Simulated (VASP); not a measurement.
Ta: single point with r2SCAN

The system is Ta.

```xyz
2
Lattice="2.9004 0.0000 0.0000 -1.4502 2.5118 0.0000 0.0000 0.0000 5.1663" Properties=species:S:1:pos:R:3 pbc="T T T"
Ta    1.4502    0.8373    3.8747
Ta    0.0000    1.6745    1.2916
```

This isn't the form of Ta at room conditions, which is bcc.

| Item | Value |
| --- | --- |
| Program | VASP 6.6.1 |
| Task | single point |
| Functional | r2SCAN |
| Potentials or basis | VASP PAW PBE potentials, release 64 (Ta_pv) |
| Cutoff | 520 eV |
| k mesh | 18 × 18 × 10 |
| Occupations | gaussian, width 0.15 eV |
| Spin | no spin polarisation |
| Dipole correction | no |
| Further INCAR settings | ALGO = Normal; EDIFF = 1e-07; NBANDS = 18 |

```
Pressure               : -2.8 GPa
Band gap on the k mesh : zero (bands 11 and 12 overlap by 2.18 eV)
```

Stress tensor (GPa, compression positive):
```
-2.62  0.00  0.00
 0.00 -2.62  0.00
 0.00  0.00 -3.27
```

Levels at points of the mesh, in eV from the Fermi level:
```
           k point  band 8  band 9  band 10  band 11  band 12  band 13  band 14  band 15
(0.00, 0.00, 0.00)   -5.15   -0.58    -0.36     0.70     0.70     1.29     1.29     3.26
(0.50, 0.00, 0.00)   -4.01   -3.44    -0.63    -0.33     0.51     1.07     5.88     6.69
(0.00, 0.00, 0.50)   -6.70   -1.29    -1.29     0.76     0.76     0.76     0.76     4.73
(0.50, 0.00, 0.50)   -4.49   -2.37    -2.37     1.40     1.40     2.86     2.86     5.76
```

Run time: 3 min on 1 thread of Intel(R) Xeon(R) 6975P-C (Granite Rapids), with other jobs on the host, peak memory 0.26 GiB.

Caveat: the PAW data sets were made with another functional, which shifts forces and pressure a little; spin-orbit coupling is left out, which moves the levels of the heavy elements.
